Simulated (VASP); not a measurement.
Input of a VASP 6.6.1 run:

Contents of POSCAR:

```
Ta2N
1.0
    5.1617290282      0.0000000000      0.0000000000
   -2.5808645141      4.4701884659      0.0000000000
    0.0000000000      0.0000000000      4.8227748764
Ta N
6 3
Direct
    0.6661659010      0.6661659010      0.7541370444
    0.0000000000      0.3338340990      0.7541370444
    0.3338340990      0.0000000000      0.7541370444
    0.3338340990      0.3338340990      0.2458629556
    0.0000000000      0.6661659010      0.2458629556
    0.6661659010      0.0000000000      0.2458629556
    0.6666666667      0.3333333333      0.5000000000
    0.3333333333      0.6666666667      0.5000000000
    0.0000000000      0.0000000000      0.0000000000
```

File INCAR.step1:

```
SYSTEM = Ta2N
PREC = Accurate
ENCUT = 520
ISMEAR = 0
SIGMA = 0.1
LREAL = .FALSE.
LASPH = .TRUE.
NELM = 100
NBANDS = 50
GGA = PE
ALGO = Normal
EDIFF = 1E-4
LWAVE = .TRUE.
LCHARG = .FALSE.
KPAR = 4
```

Contents of INCAR.step2:

```
SYSTEM = Ta2N
PREC = Accurate
ENCUT = 520
EDIFF = 1E-6
ISMEAR = 0
SIGMA = 0.1
LREAL = .FALSE.
LASPH = .TRUE.
NELM = 100
ALGO = Normal
ISIF = 2
LWAVE = .FALSE.
LCHARG = .FALSE.
METAGGA = R2SCAN
LMIXTAU = .TRUE.
NBANDS = 50
ISTART = 1
KPAR = 4
```

File KPOINTS:

```
Automatic mesh
0
G
  12 12 8
  0 0 0
```

Potentials or basis: VASP PAW PBE potentials, release 64 (Ta_pv, N).

Launch:

```sh
$ cat potpaw_PBE.64/Ta_pv/POTCAR potpaw_PBE.64/N/POTCAR > POTCAR
$ cp INCAR.step1 INCAR
$ mpirun -np 4 vasp_std > vasp.out
$ cp INCAR.step2 INCAR
$ mpirun -np 4 vasp_std > vasp.out
```

(1) Estimate the band gap on the k mesh.

(2) Predict the largest force.

Results:

(1) zero (an odd number of electrons rules out a gap without spin polarisation).

(2) 0.026 eV/Å.

Caveat: the PAW data sets were made with another functional, which shifts forces and pressure a little; spin-orbit coupling is left out, which moves the levels of the heavy elements.

Time and hardware: the r2SCAN single point behind this (9 atoms in its input) took 14 min on 4 MPI ranks of virtual AMD Turin. The host was shared with other jobs.
